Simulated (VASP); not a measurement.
Runs of VASP 6.6.1 on Pt. The structure is that of space group Fm-3m (No. 225), or close to it. The cells are those of the table. 

```csv
task,level,potentials or basis,cell,gap on the mesh (eV),pressure (GPa),relaxed volume (Å³/atom)
relaxation of cell and atoms,PBEsol,"VASP PAW PBE potentials, release 64 (Pt)","relaxed from a = 2.774 Å, angles 60.0°, 1 atom",none,0.0,(a)
relaxation of cell and atoms,PBE,"VASP PAW PBE potentials, release 64 (Pt)","relaxed from a = 2.774 Å, angles 60.0°, 1 atom",none,0.0,15.62
single point,LDA,"VASP PAW LDA potentials, release 64 (Pt)","a = 2.753 Å, angles 60.0°, 1 atom",none,0.8,-
single point,PBE,"VASP PAW PBE potentials, release 64 (Pt)","a = 2.807 Å, angles 60.0°, 1 atom",none,(b),-
relaxation of cell and atoms,LDA,"VASP PAW LDA potentials, release 64 (Pt)","relaxed from a = 2.774 Å, angles 60.0°, 1 atom",none,0.0,14.80
```

Alike in all rows: no spin polarisation; k mesh 17 × 17 × 17; cutoff (eV) 500; smearing fermi-dirac 0.05 eV.

Question: Estimate the missing entries.

Answer: (a) 15.02; (b) -0.5.

Caveats: spin-orbit coupling is left out, which moves the levels of the heavy elements; the PAW data sets were made with another functional, which shifts forces and pressure a little (at least some runs).

A k mesh can miss the band edges, and the runs leave out spin-orbit coupling on Pt.

A gap of «none» marks levels without a gap at the run's occupations.

Wall-clock times: PBE single point, 15 s; LDA single point, 16 s; LDA cell relaxation, 33 s; PBE cell relaxation, 34 s; PBEsol cell relaxation, 36 s. They ran on one MPI rank of Intel Xeon (Emerald Rapids) or Intel Xeon 8481C. Launch command: `mpirun -np 1 vasp_std > vasp.out`. The times give a sense of scale, and aren't a controlled comparison. The hosts were shared with other jobs, which can slow a run.
